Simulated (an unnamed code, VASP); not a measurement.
# Two plane-wave programs on CO2

```
C O
1.0
     6.16867    0.00000    0.00000
     0.00000    6.16867    0.00000
     0.00000    0.00000    5.46791
C O
4 8
Direct
  0.00000 0.00000 0.00000
  0.50000 0.00000 0.50000
  0.50000 0.50000 0.00000
  0.00000 0.50000 0.50000
  0.11148 0.11148 0.11148
  0.38852 0.88852 0.61148
  0.61148 0.38852 0.88852
  0.88852 0.61148 0.38852
  0.88852 0.88852 0.88852
  0.61148 0.11148 0.38852
  0.38852 0.61148 0.11148
  0.11148 0.38852 0.61148
```

Alike in both runs: task single point; functional PBE; k mesh 4 × 4 × 4; occupations gaussian, width 0.05 eV; no spin polarisation.

|  | VASP | unnamed code |
| --- | --- | --- |
| version | VASP 6.6.1 | unnamed code |
| potentials or method | VASP PAW PBE potentials, release 64 (C, O) | scalar-relativistic, plane waves, PAW |
| plane-wave cutoff (eV) | 520 | 520 |
| valence electrons in the cell | 64 | 64 |

```csv
,VASP,unnamed code,unnamed code less VASP
gap on the k mesh at the Fermi level (eV),6.72,6.74,+0.013
least direct gap on the mesh (eV),6.72,6.74,+0.013
pressure (GPa),7.4,5.8,-1.51
"traceless stress, the component that is largest in VASP (GPa)",-0.80,-0.55,+0.259
rms of the force components (eV/Å),1.478,1.124,-0.3539
```

Atom by atom the forces differ by 0.354 eV/Å (rms over components).

Noted on VASP's run: the standard files for N, O and F lose accuracy on very short bonds.

Run times:

|  | VASP | unnamed code |
| --- | --- | --- |
| wall time | not given | 4.1 s |
| run on | 1 core | 2 threads |
| processor | Intel Xeon Platinum 8488C (Sapphire Rapids) | Intel Xeon 6975P-C (Granite Rapids) |
| launch command | `mpirun -np 1 vasp_std > vasp.out` | `dft run input.yaml --threads 2 --pin off --max-ram 4096MiB --backend cpu --events-out ev --progress --plain --runs-dir out` |

Each run was timed once on a shared host, so it is rough. A run may also have computed things that aren't shown. The unnamed code was a development build. These times show the scale of the cost.
